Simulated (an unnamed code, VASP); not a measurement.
BaO: VASP beside the unnamed code

The input POSCAR:

```
BaO
1.0
    0.0000000000      2.7719946919      2.7719946919
    2.8274345857      0.0000000000      2.7719946919
    2.8274345857      2.7719946919      0.0000000000
Ba O
1 1
Direct
    0.5000000000      0.5000000000      0.5000000000
    0.0000000000      0.0000000000      0.0000000000
```

File INCAR.step1:

```
SYSTEM = BaO
  ALGO = Normal
  EDIFF = 1E-5
  ENCUT = 1480
  GGA = PE
  GGA_COMPAT = .False.
  ISMEAR = 0
  LASPH = .True.
  LCHARG = .False.
  LREAL = .False.
  LWAVE = .True.
  NBANDS = 15
  NELM = 120
  PREC = Accurate
  SIGMA = 0.05
```

INCAR.step2

```
SYSTEM = BaO
  ALGO = Normal
  EDIFF = 1E-6
  ENCUT = 1480
  GGA_COMPAT = .False.
  ISIF = 2
  ISMEAR = 0
  ISTART = 1
  LASPH = .True.
  LCHARG = .False.
  LMIXTAU = .True.
  LREAL = .False.
  LWAVE = .False.
  METAGGA = R2SCAN
  NBANDS = 15
  NELM = 120
  PREC = Accurate
  SIGMA = 0.05
```

The input KPOINTS:

```
k-points
0
Gamma
  8 8 8
  0 0 0
```

Input for the unnamed code:

```yaml
crystal:
  lattice:
    - [0.0, 2.7719946612, 2.7719946612]
    - [2.8274345544, 0.0, 2.7719946612]
    - [2.8274345544, 2.7719946612, 0.0]
  atoms:
    - { symbol: Ba, position: [0.5, 0.5, 0.5] }
    - { symbol: O, position: [0.0, 0.0, 0.0] }
basis:
  ecutwfc: 500
  ecutrho_ratio: 4
kpoints:
  mp_grid: { grid: [8, 8, 8] }
hamiltonian:
  xc: r2scan
scf:
  occupations: { method: gaussian, width: 0.05 }
output:
  forces: true
  stress: true
  eigenvalues: true
```

Change from the starting cell: strain e1 = +0.02, atoms carried along.

Alike in both runs: task single point; functional r2SCAN; k mesh 8 × 8 × 8; occupations gaussian, width 0.05 eV; no spin polarisation.

|  | VASP | unnamed code |
| --- | --- | --- |
| version | VASP 6.6.1 | unnamed code |
| potentials or method | VASP PAW PBE potentials, release 64 (Ba_sv, O_h) | scalar-relativistic, plane waves, PAW |
| plane-wave cutoff (eV) | 1480 | 500 |
| valence electrons in the cell | 16 | 16 |

The unnamed code gave:

| Quantity | Value |
| --- | --- |
| gap on the k mesh at the Fermi level (eV) | 2.38 |
| least direct gap on the mesh (eV) | 2.38 |
| pressure (GPa) | -1.4 |
| traceless stress, the component that is largest in VASP (GPa) | -0.94 |

Question: Which values does VASP return?

Answer: gap on the k mesh at the Fermi level (eV): 2.32; least direct gap on the mesh (eV): 2.32; pressure (GPa): 0.1; traceless stress, the component that is largest in VASP (GPa): -1.16.

VASP's potentials were made for PBE, not for r2SCAN. With one functional, cell and mesh, what is left measures potentials, basis and numerics.

Neither program's run includes spin-orbit coupling.

How long it took:

- unnamed code: 0.89 s of wall time on 2 threads of an AMD EPYC 9R45 (Zen 5), started by `dft run input.yaml --threads 2 --pin off --max-ram 2662MiB --backend cpu --events-out ev --progress --plain --runs-dir out`.

Each time is that of a single run on a shared host, so it is rough. A run may also have computed things that aren't shown. The unnamed code was a development build.
